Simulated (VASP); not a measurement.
# Tc (Im-3m) in VASP: a series of runs

Tc is run at these levels: PBE; tasks: relaxation of cell and atoms, single point.

Everything below comes from runs of VASP 6.6.1. Logs are shortened: lines on timing, memory, paths and dates and some standing lists are left out, and cuts for length are marked.

**1. The cell of the first run**

It takes space group Im-3m (No. 229, cubic). Conventional cell: a = 3.080 Å, b = 3.080 Å, c = 3.080 Å, α = 90.00°, β = 90.00°, γ = 90.00°. Tc (site symmetry m-3m) has 14 Tc at 2.67 to 3.08 Å within 3.5 Å.

This isn't the form of Tc at room conditions, which is hcp.

**2. Relaxation of cell and atoms, PBE**

File INCAR:

```
SYSTEM = Tc
PREC = Accurate ; ENCUT = 500
EDIFF = 1E-7 ; ISMEAR = 0
SIGMA = 0.05 ; LREAL = .FALSE.
LASPH = .TRUE. ; NELM = 120
ALGO = Normal ; ISIF = 3
LWAVE = .FALSE. ; LCHARG = .FALSE.
GGA = PE ; IBRION = 2
NSW = 50 ; EDIFFG = -0.01
GGA_COMPAT = .FALSE. ; NELMIN = 4
```

File KPOINTS:

```
Automatic mesh
0
G
  7 7 7
  0 0 0
```

File POSCAR:

```
Tc
1.0
    3.0799001601      0.0000000000      0.0000000000
    0.0000000000      3.0799001601      0.0000000000
    0.0000000000      0.0000000000      3.0799001601
Tc
2
Direct
    0.0000000000      0.0000000000      0.0000000000
    0.5000000000      0.5000000000      0.5000000000
```

Potentials or basis: VASP PAW PBE potentials, release 64 (Tc_pv).

Run with:

```console
cat potpaw_PBE.64/Tc_pv/POTCAR > POTCAR
mpirun -np 1 vasp_std > vasp.out
```

OUTCAR:

```text
SYSTEM = Tc
   PREC = Accurate
   ENCUT = 500
   EDIFF = 1E-7
   ISMEAR = 0
   LREAL = .FALSE.
   LASPH = .TRUE.
   NELM = 120
   ISIF = 3
   GGA = PE
   IBRION = 2
   NSW = 50
   EDIFFG = -0.01
   NELMIN = 4

 ion  position               nearest neighbor table
   1  0.000  0.000  0.000-   2 2.67   2 2.67   2 2.67   2 2.67   2 2.67   2 2.67   2 2.67   2 2.67

   2  0.500  0.500  0.500-   1 2.67   1 2.67   1 2.67   1 2.67   1 2.67   1 2.67   1 2.67   1 2.67

  LATTYP: Found a simple cubic cell.
 ALAT       =     3.0799001601

  Lattice vectors:

 A1 = (   3.0799001601,   0.0000000000,   0.0000000000)
 A2 = (   0.0000000000,   3.0799001601,   0.0000000000)
 A3 = (   0.0000000000,   0.0000000000,   3.0799001601)

Analysis of symmetry for initial positions (statically):
=====================================================================
 Subroutine PRICEL returns following result:

  LATTYP: Found a body centered cubic cell.
 ALAT       =     3.0799001601

  Lattice vectors:

 A1 = (   1.5399500800,   1.5399500801,  -1.5399500800)
 A2 = (  -1.5399500800,   1.5399500800,   1.5399500800)
 A3 = (   1.5399500800,  -1.5399500800,   1.5399500801)

   2 primitive cells build up your supercell.

 Routine SETGRP: Setting up the symmetry group for a
 simple cubic supercell.

 Subroutine GETGRP returns: Found 48 space group operations
 (whereof 48 operations were pure point group operations)
 out of a pool of 48 trial point group operations.

The static configuration has the point symmetry O_h .

Analysis of symmetry for dynamics (positions and initial velocities):
=====================================================================
 Subroutine PRICEL returns following result:

  LATTYP: Found a body centered cubic cell.
 ALAT       =     3.0799001601

  Lattice vectors:

 A1 = (   1.5399500800,   1.5399500801,  -1.5399500800)
 A2 = (  -1.5399500800,   1.5399500800,   1.5399500800)
 A3 = (   1.5399500800,  -1.5399500800,   1.5399500801)

   2 primitive cells build up your supercell.

 Routine SETGRP: Setting up the symmetry group for a
 simple cubic supercell.

 Subroutine GETGRP returns: Found 48 space group operations
 (whereof 48 operations were pure point group operations)
 out of a pool of 48 trial point group operations.

The dynamic configuration has the point symmetry O_h .

 Subroutine INISYM returns: Found 48 space group operations
 (whereof 48 operations are pure point group operations),
 and found     2 'primitive' translations

----------------------------------------------------------------------------------------

                                     Primitive cell

  volume of cell :      14.6076

  direct lattice vectors                    reciprocal lattice vectors
     1.539950080  1.539950080 -1.539950080     0.324685850  0.324685850  0.000000000
    -1.539950080  1.539950080  1.539950080    -0.000000000  0.324685850  0.324685850
     1.539950080 -1.539950080  1.539950080     0.324685850  0.000000000  0.324685850

  length of vectors
     2.667271780  2.667271780  2.667271780     0.459175132  0.459175132  0.459175132

  position of ions in fractional coordinates (direct lattice)
     0.000000000  0.000000000  0.000000000

  ion indices of the primitive-cell ions
   primitive index   ion index
                 1           1

----------------------------------------------------------------------------------------

 KPOINTS: Automatic mesh

Automatic generation of k-mesh.
 Grid dimensions read from file:
 generate k-points for:    7    7    7

 Generating k-lattice:

  Cartesian coordinates                     Fractional coordinates (reciprocal lattice)
     0.046383693  0.000000000  0.000000000     0.142857143  0.000000000  0.000000000
     0.000000000  0.046383693  0.000000000     0.000000000  0.142857143  0.000000000
     0.000000000  0.000000000  0.046383693     0.000000000  0.000000000  0.142857143

  Length of vectors
     0.046383693  0.046383693  0.046383693

  Shift w.r.t. Gamma in fractional coordinates (k-lattice)
     0.000000000  0.000000000  0.000000000

 Subroutine IBZKPT returns following result:
 ===========================================

 Found     20 irreducible k-points:

 Following reciprocal coordinates:
            Coordinates               Weight
  0.000000  0.000000  0.000000      1.000000
  0.142857  0.000000  0.000000      6.000000
  0.285714  0.000000  0.000000      6.000000
  0.428571  0.000000  0.000000      6.000000
  0.142857  0.142857  0.000000     12.000000
  0.285714  0.142857  0.000000     24.000000
[... 12 lines left out ...]
  0.428571  0.428571  0.285714     24.000000
  0.428571  0.428571  0.428571      8.000000
   k-points           NKPTS =     20   k-points in BZ     NKDIM =     20   number of bands    NBANDS=     17
   number of dos      NEDOS =    301   number of ions     NIONS =      2
   total plane-waves  NPLWV =  13824
   dimension x,y,z NGX =    24 NGY =   24 NGZ =   24
   dimension x,y,z NGXF=    48 NGYF=   48 NGZF=   48
   ions per type =               2
   NGX,Y,Z   is equivalent  to a cutoff of  12.95, 12.95, 12.95 a.u.
   NGXF,Y,Z  is equivalent  to a cutoff of  25.91, 25.91, 25.91 a.u.
 SYSTEM =  Tc
   PREC   = accura    normal or accurate (medium, high low for compatibility)
   ISTART =      0    job   : 0-new  1-cont  2-samecut
   ICHARG =      2    charge: 1-file 2-atom 10-const
   ISPIN  =      1    spin polarized calculation?
   LNONCOLLINEAR =      F non collinear calculations
   LSORBIT =      F    spin-orbit coupling
   LASPH  =      T    aspherical Exc in radial PAW
   ENCUT  =  500.0 eV  36.75 Ry    6.06 a.u.   5.62  5.62  5.62*2*pi/ulx,y,z
   NELM   =    120;   NELMIN=  4; NELMDL= -5     # of ELM steps
   EDIFF  = 0.1E-06   stopping-criterion for ELM
   LREAL  =      F    real-space projection
   EDIFFG = -.1E-01   stopping-criterion for IOM
   NSW    =     50    number of steps for IOM
   IBRION =      2    ionic relax: 0-MD 1-quasi-New 2-CG
   NFREE  =      1    steps in history (QN), initial steepest desc. (CG)
   ISIF   =      3    stress and relaxation
   ISYM   =      2    0-nonsym 1-usesym 2-fastsym
   POTIM  = 0.5000    time-step for ionic-motion
   TEBEG  =    0.0;   TEEND  =   0.0 temperature during run
   PSTRESS=    0.0 pullay stress
   NELECT =      26.0000    total number of electrons
   NUPDOWN=      -1.0000    fix difference up-down
   EMIN   =  10.00;   EMAX   =-10.00  energy-range for DOS
   EFERMI =   0.00;   METHOD = LEGACY
   ISMEAR =     0;   SIGMA  =   0.05  broadening in eV -4-tet -1-fermi 0-gaus
   EFERMI_NEDOS =   21; number of points for ismear=-14 and -15
   IALGO  =     38    algorithm
   IMIX   =      4    mixing-type and parameters
     AMIX     =   0.40;   BMIX     =  1.00
     AMIX_MAG =   1.60;   BMIX_MAG =  1.00
  volume/ion in A,a.u.               =      14.61        98.58
  Fermi-wavevector in a.u.,A,eV,Ry     =   1.574693  2.975739 33.737808  2.479659
  Thomas-Fermi vector in A             =   2.675789
   LORBIT       =      0    0 simple, 1 ext, 2 COOP (PROOUT), +10 PAW based schemes
   GGA     = PE    functional components
   LHFCALC =     F    Hartree Fock is set to
   AEXX    =    0.0000 exact exchange contribution
   IVDW    =     0    specifies the selected vdW correction
   LEPSILON=     F    determine dielectric tensor
   LRPA    =     F    only Hartree local field effects (RPA)
 conjugate gradient relaxation of ions
 non-spin polarized calculation
 Gauss-broadening in eV      SIGMA  =   0.05
  energy-cutoff  :      500.00
  volume of cell :       29.22
 maximum number of plane-waves:       752
 NGX is ok and might be reduce to    24

--------------------------------------- Ionic step        1  -------------------------------------------

 number of electron      26.0000004 magnetization

 Free energy of the ion-electron system (eV)
  ---------------------------------------------------
  ext. energy  EPLUGINS =         0.00000000
  ---------------------------------------------------
  free energy    TOTEN  =       -20.18104581 eV

  energy without entropy =      -20.17305384  energy(sigma->0) =      -20.17704983

------------------------ aborting loop because EDIFF is reached ----------------------------------------

  FORCE on cell =-STRESS in cart. coord.  units (eV):
  Direction    XX          YY          ZZ          XY          YZ          ZX
  --------------------------------------------------------------------------------------
  -------------------------------------------------------------------------------------
  Total       -0.1458617     -0.1458617     -0.1458617      0.0000000      0.0000000      0.0000000
  in kB       -7.9991160     -7.9991160     -7.9991160      0.0000000      0.0000000      0.0000000
  external PRESSURE =      -7.9991160 kB  Pullay stress =       0.0000000 kB

 VOLUME and BASIS-vectors are now :
 -----------------------------------------------------------------------------
  energy-cutoff  :      500.00
  volume of cell :       29.22
      direct lattice vectors                 reciprocal lattice vectors
     3.079900160  0.000000000  0.000000000     0.324685850  0.000000000  0.000000000
     0.000000000  3.079900160  0.000000000     0.000000000  0.324685850  0.000000000
     0.000000000  0.000000000  3.079900160     0.000000000  0.000000000  0.324685850
[... 37 lines left out ...]
 POSITION                                       TOTAL-FORCE (eV/Angst)
 -----------------------------------------------------------------------------------
      3.06906      3.06906      3.06906        -0.000000     -0.000000      0.000000
      1.53453      1.53453      1.53453         0.000000      0.000000      0.000000
 -----------------------------------------------------------------------------------
    total drift:                                0.000000      0.000000     -0.000000

  FREE ENERGIE OF THE ION-ELECTRON SYSTEM (eV)
  ---------------------------------------------------
  free  energy   TOTEN  =       -20.1795914899 eV

  energy  without entropy=      -20.1717833227  energy(sigma->0) =      -20.17568741

--------------------------------------- Ionic step        3  -------------------------------------------

 number of electron      26.0000005 magnetization

 Free energy of the ion-electron system (eV)
  ---------------------------------------------------
  ext. energy  EPLUGINS =         0.00000000
  ---------------------------------------------------
  free energy    TOTEN  =       -20.18125066 eV

  energy without entropy =      -20.17330643  energy(sigma->0) =      -20.17727855

 E-fermi :  13.0840     XC(G=0): -13.7005

 val. band max:       13.0784249305   @ k =   0.2857   0.2857   0.1429
 cond. band min:      13.0992723561   @ k =   0.4286   0.2857   0.1429
 fundamental gap:      0.0208474255
 Fermi energy:        13.0839634108

 k-point     1 :       0.0000    0.0000    0.0000
  band No.  band energies     occupation
      1     -26.7093      2.00000
      2     -26.7093      2.00000
      3     -26.7093      2.00000
      4     -25.8655      2.00000
      5     -25.8655      2.00000
      6     -25.8655      2.00000
[... 9 lines left out ...]
     16      15.6487      0.00000
     17      15.6487      0.00000
[... 400 lines left out ...]
 POSITION                                       TOTAL-FORCE (eV/Angst)
 -----------------------------------------------------------------------------------
      0.00000      0.00000      0.00000         0.000000      0.000000      0.000000
      1.53854      1.53854      1.53854        -0.000000     -0.000000     -0.000000
 -----------------------------------------------------------------------------------
    total drift:                                0.000000      0.000000     -0.000000

  FREE ENERGIE OF THE ION-ELECTRON SYSTEM (eV)
  ---------------------------------------------------
  free  energy   TOTEN  =       -20.1812506569 eV

  energy  without entropy=      -20.1733064345  energy(sigma->0) =      -20.17727855

 reached required accuracy - stopping structural energy minimisation
```

Wall time 14 s (1 thread of Intel Xeon (Emerald Rapids), shared host); peak memory 0.14 GiB.

What came out:

```yaml
Free_energy: -20.1813 eV
Relaxed_volume: 14.57 Å³/atom
Relaxed_cell: a = 3.077 Å, b = 3.077 Å, c = 3.077 Å, α = 90.00°, β = 90.00°, γ = 90.00°
Space_group_after_relaxing_to_0.1_Å: Im-3m (No. 229)
Energy_gained_by_relaxing: 0.1 meV/atom
Ionic_steps: 3
Pressure_after_relaxing: 0.0 GPa
Band_gap_on_the_k_mesh: zero (bands 13 and 14 overlap by 2.24 eV)
```

Step by step:
```csv
step,energy change (eV),largest force (eV/Å),pressure (GPa),volume (Å³)
1,0.0000,0.0000,-0.80,29.22
2,0.0015,0.0000,2.37,28.91
3,-0.0002,0.0000,0.01,29.13
```

Final structure:
```
Tc
1.0
     3.07707    0.00000    0.00000
     0.00000    3.07707    0.00000
     0.00000    0.00000    3.07707
Tc
2
Direct
  0.00000 0.00000 0.00000
  0.50000 0.50000 0.50000
```

Levels at points of the mesh, in eV from the Fermi level:
```
           k point  band 10  band 11  band 12  band 13  band 14  band 15  band 16  band 17
(0.00, 0.00, 0.00)    -2.46    -2.46    -2.46     0.43     0.43     2.56     2.56     2.56
```

**3. Single point, PBE**

File INCAR:

```
  PREC = Accurate
  ENCUT = 500
  EDIFF = 1E-6
  ISMEAR = 0
  SIGMA = 0.05
  LREAL = F
  LASPH = T
  NELM = 120
  ALGO = Normal
  ISIF = 2
  LWAVE = F
  LCHARG = T
  GGA = PE
  LELF = T
  LVHAR = T
  NBANDS = 20
  GGA_COMPAT = F
```

File KPOINTS:

```
Automatic mesh
0
Gamma
  7 7 7
```

POSCAR is that of step 2.

Potentials or basis: VASP PAW PBE potentials, release 64 (Tc_pv).

Run with:

```console
cat potpaw_PBE.64/Tc_pv/POTCAR > POTCAR
mpirun -np 1 vasp_std > vasp.out
```

It took 9.8 s on 1 thread of Intel Xeon (Emerald Rapids), shared host; peak memory 0.14 GiB.

Results (log left out):

```
Free energy            : -20.1810 eV
Pressure               : -0.8 GPa
Band gap on the k mesh : zero (bands 13 and 14 overlap by 2.23 eV)
```

Levels at points of the mesh, in eV from the Fermi level:
```tsv
k point	band 11	band 12	band 13	band 14	band 15	band 16
(0.00, 0.00, 0.00)	-2.46	-2.46	0.43	0.43	2.55	2.55
```

**4. Single point, PBE**

File INCAR:

```
SYSTEM = Tc
PREC = Accurate
ENCUT = 500
EDIFF = 1E-6
ISMEAR = 0
SIGMA = 0.05
LREAL = .FALSE.
LASPH = .TRUE.
NELM = 120
ALGO = Normal
ISIF = 2
LWAVE = .FALSE.
LCHARG = .TRUE.
GGA = PE
LELF = .TRUE.
LVHAR = .TRUE.
NBANDS = 20
GGA_COMPAT = .FALSE.
```

File KPOINTS:

```
Automatic mesh
0
G
  7 7 7
  0 0 0
```

POSCAR is that of step 3.

Run with:

```console
cat potpaw_PBE.64/Tc_pv/POTCAR > POTCAR
mpirun -np 1 vasp_std > vasp.out
```

Run time: 8.1 s. Hardware: 1 thread of Intel Xeon (Emerald Rapids), shared host; peak memory 0.13 GiB.

The run converged. Its results:

```yaml
Free_energy: -20.1810 eV
Pressure: -0.8 GPa
Band_gap_on_the_k_mesh: zero (bands 13 and 14 overlap by 2.23 eV)
```

Levels at points of the mesh, in eV from the Fermi level:
| k point | band 11 | band 12 | band 13 | band 14 | band 15 | band 16 |
| --- | --- | --- | --- | --- | --- | --- |
| (0.00, 0.00, 0.00) | -2.46 | -2.46 | 0.43 | 0.43 | 2.55 | 2.55 |

The gap in the log of VASP goes by the Fermi energy; the results here count the filled bands.